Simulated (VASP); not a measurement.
# Cd3Ir (Pm-3m) in VASP: single point with LDA

Aim: the single point of Cd3Ir with LDA.

All numbers are computed with VASP 6.6.1; they aren't measurements. Logs are shortened: lines on timing, memory, paths and dates and some standing lists are left out, and cuts for length are marked.

## 1. The cell of the first run

It takes space group Pm-3m (No. 221, cubic). The conventional cell has a = 4.081 Å, b = 4.081 Å, c = 4.081 Å, α = 90.00°, β = 90.00°, γ = 90.00°. Cd (site symmetry 4/mmm) has 8 Cd at 2.89 Å and 4 Ir at 2.89 Å within 3.8 Å. Within 3.8 Å of Ir (site symmetry m-3m) lie 12 Cd at 2.89 Å.

## 2. Single point, LDA

Input file INCAR:

```
PREC = Accurate
ENCUT = 500
EDIFF = 1E-6
ISMEAR = -1
SIGMA = 0.1
LREAL = False
LASPH = True
NELM = 120
ALGO = Normal
ISIF = 2
LWAVE = False
LCHARG = False
GGA = CA
NBANDS = 30
GGA_COMPAT = False
```

Input file KPOINTS:

```
regular mesh
0
Gamma
  5 5 5
```

Input file POSCAR:

```
Cd3Ir
1.0
    4.0811870564      0.0000000000      0.0000000000
    0.0000000000      4.0811870564      0.0000000000
    0.0000000000      0.0000000000      4.0811870564
Cd Ir
3 1
Direct
    0.0000000000      0.5000000000      0.5000000000
    0.5000000000      0.0000000000      0.5000000000
    0.5000000000      0.5000000000      0.0000000000
    0.0000000000      0.0000000000      0.0000000000
```

Potentials or basis: VASP PAW LDA potentials, release 64 (Cd, Ir).

On the command line:

```console
cat potpaw_LDA.64/Cd/POTCAR potpaw_LDA.64/Ir/POTCAR > POTCAR
mpirun -np 1 vasp_std > vasp.out
```

OUTCAR:

```text
PREC = Accurate
   ENCUT = 500
   EDIFF = 1E-6
   ISMEAR = -1
   LREAL = False
   LASPH = True
   NELM = 120
   ISIF = 2
   GGA = CA

 ion  position               nearest neighbor table
   1  0.000  0.500  0.500-   2 2.89   3 2.89   4 2.89   3 2.89   4 2.89   2 2.89   4 2.89   4 2.89
                             2 2.89   3 2.89   3 2.89   2 2.89
   2  0.500  0.000  0.500-   1 2.89   3 2.89   4 2.89   3 2.89   4 2.89   1 2.89   3 2.89   3 2.89
                             1 2.89   4 2.89   4 2.89   1 2.89
   3  0.500  0.500  0.000-   1 2.89   2 2.89   4 2.89   1 2.89   2 2.89   2 2.89   4 2.89   2 2.89
                             1 2.89   4 2.89   1 2.89   4 2.89
   4  0.000  0.000  0.000-   1 2.89   2 2.89   3 2.89   1 2.89   2 2.89   1 2.89   3 2.89   1 2.89
                             2 2.89   3 2.89   2 2.89   3 2.89

  LATTYP: Found a simple cubic cell.
 ALAT       =     4.0811870564

  Lattice vectors:

 A1 = (   4.0811870564,   0.0000000000,   0.0000000000)
 A2 = (   0.0000000000,   4.0811870564,   0.0000000000)
 A3 = (   0.0000000000,   0.0000000000,   4.0811870564)

Analysis of symmetry for initial positions (statically):
=====================================================================
 Subroutine PRICEL returns:
 Original cell was already a primitive cell.

 Routine SETGRP: Setting up the symmetry group for a
 simple cubic supercell.

 Subroutine GETGRP returns: Found 48 space group operations
 (whereof 48 operations were pure point group operations)
 out of a pool of 48 trial point group operations.

The static configuration has the point symmetry O_h .

Analysis of symmetry for dynamics (positions and initial velocities):
=====================================================================
 Subroutine PRICEL returns:
 Original cell was already a primitive cell.

 Routine SETGRP: Setting up the symmetry group for a
 simple cubic supercell.

 Subroutine GETGRP returns: Found 48 space group operations
 (whereof 48 operations were pure point group operations)
 out of a pool of 48 trial point group operations.

The dynamic configuration has the point symmetry O_h .

 Subroutine INISYM returns: Found 48 space group operations
 (whereof 48 operations are pure point group operations),
 and found     1 'primitive' translations

----------------------------------------------------------------------------------------

                                     Primitive cell

  volume of cell :      67.9766

  direct lattice vectors                    reciprocal lattice vectors
     4.081187056  0.000000000  0.000000000     0.245026750  0.000000000  0.000000000
     0.000000000  4.081187056  0.000000000     0.000000000  0.245026750  0.000000000
     0.000000000  0.000000000  4.081187056     0.000000000  0.000000000  0.245026750

  length of vectors
     4.081187056  4.081187056  4.081187056     0.245026750  0.245026750  0.245026750

  position of ions in fractional coordinates (direct lattice)
     0.000000000  0.500000000  0.500000000
     0.500000000  0.000000000  0.500000000
     0.500000000  0.500000000  0.000000000
     0.000000000  0.000000000  0.000000000

  ion indices of the primitive-cell ions
   primitive index   ion index
                 1           1
                 2           2
                 3           3
                 4           4

----------------------------------------------------------------------------------------

 KPOINTS: regular mesh

Automatic generation of k-mesh.
 Grid dimensions read from file:
 generate k-points for:    5    5    5

 Generating k-lattice:

  Cartesian coordinates                     Fractional coordinates (reciprocal lattice)
     0.049005350  0.000000000  0.000000000     0.200000000  0.000000000  0.000000000
     0.000000000  0.049005350  0.000000000     0.000000000  0.200000000  0.000000000
     0.000000000  0.000000000  0.049005350     0.000000000  0.000000000  0.200000000

  Length of vectors
     0.049005350  0.049005350  0.049005350

  Shift w.r.t. Gamma in fractional coordinates (k-lattice)
     0.000000000  0.000000000  0.000000000

 Subroutine IBZKPT returns following result:
 ===========================================

 Found     10 irreducible k-points:

 Following reciprocal coordinates:
            Coordinates               Weight
  0.000000  0.000000  0.000000      1.000000
  0.200000  0.000000  0.000000      6.000000
  0.400000  0.000000  0.000000      6.000000
  0.200000  0.200000  0.000000     12.000000
  0.400000  0.200000  0.000000     24.000000
  0.400000  0.400000  0.000000     12.000000
  0.200000  0.200000  0.200000      8.000000
  0.400000  0.200000  0.200000     24.000000
  0.400000  0.400000  0.200000     24.000000
  0.400000  0.400000  0.400000      8.000000
   k-points           NKPTS =     10   k-points in BZ     NKDIM =     10   number of bands    NBANDS=     30
   number of dos      NEDOS =    301   number of ions     NIONS =      4
   total plane-waves  NPLWV =  27000
   dimension x,y,z NGX =    30 NGY =   30 NGZ =   30
   dimension x,y,z NGXF=    60 NGYF=   60 NGZF=   60
   ions per type =               3   1
   NGX,Y,Z   is equivalent  to a cutoff of  12.22, 12.22, 12.22 a.u.
   NGXF,Y,Z  is equivalent  to a cutoff of  24.44, 24.44, 24.44 a.u.
 SYSTEM =  unknown system
   PREC   = accura    normal or accurate (medium, high low for compatibility)
   ISTART =      0    job   : 0-new  1-cont  2-samecut
   ICHARG =      2    charge: 1-file 2-atom 10-const
   ISPIN  =      1    spin polarized calculation?
   LNONCOLLINEAR =      F non collinear calculations
   LSORBIT =      F    spin-orbit coupling
   LASPH  =      T    aspherical Exc in radial PAW
   ENCUT  =  500.0 eV  36.75 Ry    6.06 a.u.   7.44  7.44  7.44*2*pi/ulx,y,z
   NELM   =    120;   NELMIN=  2; NELMDL= -5     # of ELM steps
   EDIFF  = 0.1E-05   stopping-criterion for ELM
   LREAL  =      F    real-space projection
   EDIFFG = 0.1E-04   stopping-criterion for IOM
   NSW    =      0    number of steps for IOM
   IBRION =     -1    ionic relax: 0-MD 1-quasi-New 2-CG
   NFREE  =      0    steps in history (QN), initial steepest desc. (CG)
   ISIF   =      2    stress and relaxation
   ISYM   =      2    0-nonsym 1-usesym 2-fastsym
   POTIM  = 0.5000    time-step for ionic-motion
   TEBEG  =    0.0;   TEEND  =   0.0 temperature during run
   PSTRESS=    0.0 pullay stress
   NELECT =      45.0000    total number of electrons
   NUPDOWN=      -1.0000    fix difference up-down
   EMIN   =  10.00;   EMAX   =-10.00  energy-range for DOS
   EFERMI =   0.00;   METHOD = LEGACY
   ISMEAR =    -1;   SIGMA  =   0.10  broadening in eV -4-tet -1-fermi 0-gaus
   EFERMI_NEDOS =   21; number of points for ismear=-14 and -15
   IALGO  =     38    algorithm
   IMIX   =      4    mixing-type and parameters
     AMIX     =   0.40;   BMIX     =  1.00
     AMIX_MAG =   1.60;   BMIX_MAG =  1.00
  volume/ion in A,a.u.               =      16.99       114.68
  Fermi-wavevector in a.u.,A,eV,Ry     =   1.426787  2.696237 27.697671  2.035721
  Thomas-Fermi vector in A             =   2.547027
   LORBIT       =      0    0 simple, 1 ext, 2 COOP (PROOUT), +10 PAW based schemes
   GGA     = CA    functional components
   LHFCALC =     F    Hartree Fock is set to
   AEXX    =    0.0000 exact exchange contribution
   IVDW    =     0    specifies the selected vdW correction
   LEPSILON=     F    determine dielectric tensor
   LRPA    =     F    only Hartree local field effects (RPA)
 non-spin polarized calculation
  energy-cutoff  :      500.00
  volume of cell :       67.98
 maximum number of plane-waves:      1749
 NGX is ok and might be reduce to    30

 number of electron      44.9999976 magnetization

 Free energy of the ion-electron system (eV)
  ---------------------------------------------------
  ext. energy  EPLUGINS =         0.00000000
  ---------------------------------------------------
  free energy    TOTEN  =       -14.68244942 eV

  energy without entropy =      -14.64094492  energy(sigma->0) =      -14.66169717

 E-fermi :   4.9920     XC(G=0): -12.7876

 val. band max:        4.7621425556   @ k =   0.2000   0.2000   0.0000
 cond. band min:       5.1361906472   @ k =   0.2000   0.2000   0.2000
 fundamental gap:      0.3740480916
 Fermi energy:         4.9919607414

 k-point     1 :       0.0000    0.0000    0.0000
  band No.  band energies     occupation
      1      -5.7439      2.00000
      2      -5.3202      2.00000
      3      -5.3202      2.00000
      4      -5.3202      2.00000
      5      -5.0662      2.00000
      6      -4.9349      2.00000
[... 22 lines left out ...]
     29      13.1839      0.00000
     30      13.1839      0.00000

 k-point     2 :       0.2000    0.0000    0.0000
  band No.  band energies     occupation
      1      -5.5589      2.00000
      2      -5.2568      2.00000
      3      -5.1610      2.00000
      4      -5.1610      2.00000
      5      -4.8598      2.00000
      6      -4.7627      2.00000
[... 22 lines left out ...]
     29      12.5996      0.00000
     30      12.9814      0.00000

 k-point     3 :       0.4000    0.0000    0.0000
  band No.  band energies     occupation
      1      -5.1823      2.00000
      2      -5.1351      2.00000
      3      -4.7182      2.00000
      4      -4.7182      2.00000
      5      -4.7093      2.00000
      6      -4.3832      2.00000
[... 22 lines left out ...]
     29      10.9157      0.00000
     30      13.1446      0.00000

 k-point     4 :       0.2000    0.2000    0.0000
  band No.  band energies     occupation
      1      -5.4095      2.00000
      2      -5.1566      2.00000
      3      -5.0529      2.00000
      4      -5.0495      2.00000
      5      -4.7198      2.00000
      6      -4.6283      2.00000
[... 154 lines left out ...]
     29      13.5806      0.00000
     30      14.1015      0.00000

 k-point     9 :       0.4000    0.4000    0.2000
  band No.  band energies     occupation
      1      -5.0784      2.00000
      2      -4.8639      2.00000
      3      -4.8464      2.00000
      4      -4.8181      2.00000
      5      -4.5066      2.00000
      6      -4.4413      2.00000
[... 22 lines left out ...]
     29      14.3587      0.00000
     30      16.1081      0.00000

 k-point    10 :       0.4000    0.4000    0.4000
  band No.  band energies     occupation
      1      -5.2031      2.00000
      2      -5.1480      2.00000
      3      -5.0702      2.00000
      4      -5.0702      2.00000
      5      -4.4690      2.00000
      6      -4.4690      2.00000
[... 22 lines left out ...]
     29      18.1475      0.00000
     30      18.1476      0.00000

------------------------ aborting loop because EDIFF is reached ----------------------------------------

  FORCE on cell =-STRESS in cart. coord.  units (eV):
  Direction    XX          YY          ZZ          XY          YZ          ZX
  --------------------------------------------------------------------------------------
  -------------------------------------------------------------------------------------
  Total        0.6744286      0.6744286      0.6744286     -0.0000000      0.0000000     -0.0000000
  in kB       15.8959701     15.8959701     15.8959701     -0.0000000      0.0000000     -0.0000000
  external PRESSURE =      15.8959701 kB  Pullay stress =       0.0000000 kB

 VOLUME and BASIS-vectors are now :
 -----------------------------------------------------------------------------
  energy-cutoff  :      500.00
  volume of cell :       67.98
      direct lattice vectors                 reciprocal lattice vectors
     4.081187056  0.000000000  0.000000000     0.245026750  0.000000000  0.000000000
     0.000000000  4.081187056  0.000000000     0.000000000  0.245026750  0.000000000
     0.000000000  0.000000000  4.081187056     0.000000000  0.000000000  0.245026750

 POSITION                                       TOTAL-FORCE (eV/Angst)
 -----------------------------------------------------------------------------------
      0.00000      2.04059      2.04059         0.000000      0.000000      0.000000
      2.04059      0.00000      2.04059         0.000000      0.000000      0.000000
      2.04059      2.04059      0.00000         0.000000      0.000000      0.000000
      0.00000      0.00000      0.00000         0.000000      0.000000      0.000000
 -----------------------------------------------------------------------------------
    total drift:                                0.000000      0.000000     -0.000000

  FREE ENERGIE OF THE ION-ELECTRON SYSTEM (eV)
  ---------------------------------------------------
  free  energy   TOTEN  =       -14.6824494227 eV

  energy  without entropy=      -14.6409449172  energy(sigma->0) =      -14.66169717
```

It took 22 s on 1 thread of Intel Xeon 8481C, shared host; peak memory 0.15 GiB.

Results:

```yaml
Free_energy: -14.6824 eV
Pressure: 1.6 GPa
Band_gap_on_the_k_mesh: zero (an odd number of electrons rules out a gap without spin polarisation)
```

Caveat: spin-orbit coupling is left out, which moves the levels of the heavy elements.

The gap in the log of VASP goes by the Fermi energy; the results here count the filled bands.